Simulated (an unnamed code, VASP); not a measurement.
# Ba2Na2Pb in VASP and in the unnamed code

```
Na Ba Pb
1.0
     5.39748    0.00000    0.00000
    -2.69874    4.67435    0.00000
     0.00000    0.00000    8.80939
Na Ba Pb
2 2 1
Direct
  0.33333 0.66667 0.09557
  0.66667 0.33333 0.90443
  0.33333 0.66667 0.69618
  0.66667 0.33333 0.30382
  0.00000 0.00000 0.00000
```

Alike in both runs: functional PBE; k mesh 6 × 6 × 2; occupations gaussian, width 0.1 eV; no spin polarisation.

The unnamed code relaxed the structure, and its values are those at the end. VASP's run is a single point on that final structure, the one shown.

|  | VASP | unnamed code |
| --- | --- | --- |
| version | VASP 6.6.1 | unnamed code |
| potentials or method | VASP PAW PBE potentials, release 64 (Na_pv, Ba_sv, Pb_d) | scalar-relativistic, plane waves, PAW |
| plane-wave cutoff (eV) | 520 | 420 |
| valence electrons in the cell | 48 | 52 |

```csv
,VASP,unnamed code,unnamed code less VASP
gap on the k mesh at the Fermi level (eV),none,none,-
pressure (GPa),0.2,0.2,-0.04
rms of the force components (eV/Å),0.015,0.009,-0.0057
```

A gap of «none» marks a metal or a gap that the smearing closes. VASP's potentials hold 48 valence electrons a cell and the unnamed code's 52, so a difference there can come from the potentials and not from the codes.

Neither program's run includes spin-orbit coupling.

Run times:

|  | VASP | unnamed code |
| --- | --- | --- |
| wall time | not given | 59 s |
| run on | 1 core | 1 thread |
| processor | Intel Xeon Platinum 8259CL (Skylake/Cascade Lake) | Arm Neoverse V2 |
| launch command | `mpirun -np 1 vasp_std > vasp.out` | `dft run input.yaml --threads 1 --pin off --max-ram 2560MiB --backend cpu --events-out ev --progress --plain --runs-dir out` |

Each run was timed once on a shared host, so it is rough. The unnamed code's time covers its whole relaxation, of 10 steps. The unnamed code was a development build.
